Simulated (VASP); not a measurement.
ScAlC2N2, 12 atoms in the cell. Symmetry: C2/m, No. 12, monoclinic system. The conventional cell has a = 7.712 Å, b = 3.056 Å, c = 5.509 Å, α = 90.00°, β = 100.25°, γ = 90.00°. Within 3.4 Å of Sc (site symmetry 2/m) lie 6 N at 2.30 to 3.33 Å and 6 C at 2.33 to 3.00 Å and 2 Sc at 3.06 Å and 4 Al at 3.15 Å. Al (site symmetry 2/m) has 4 N at 2.05 Å and 2 C at 2.16 Å within 2.7 Å. Within 1.7 Å of C (site symmetry m) lie 1 N at 1.29 Å. Within 1.7 Å of N (site symmetry m) lie 1 C at 1.29 Å. 

| Property | Result |
| --- | --- |
| Program | VASP 6.6.1 |
| Task | single point |
| Functional | PBE |
| Potentials or basis | VASP PAW PBE potentials, release 64 (Sc_sv, Al, C, N) |
| Cutoff | 520 eV |
| k mesh | 8 × 8 × 2 |
| Occupations | gaussian, width 0.2 eV |
| Spin | no spin polarisation |
| Dipole correction | no |
| Further INCAR settings | ALGO = Normal; EDIFF = 1e-06; NBANDS = 44 |

Potentials or basis: VASP PAW PBE potentials, release 64 (Sc_sv, Al, C, N).

The run is started by

```sh
$ cat potpaw_PBE.64/Sc_sv/POTCAR potpaw_PBE.64/Al/POTCAR potpaw_PBE.64/C/POTCAR potpaw_PBE.64/N/POTCAR > POTCAR
$ mpirun -np 1 vasp_std > vasp.out
```

Hardware: 1 thread of Intel(R) Xeon(R) 6975P-C (Granite Rapids) (shared host).

Question: How long does it take, and how much memory?

Answer: Run time: 2.3 min on 1 thread of Intel(R) Xeon(R) 6975P-C (Granite Rapids) (shared host), peak memory 0.36 GiB. Counts: scf iterations 15, k points 42.
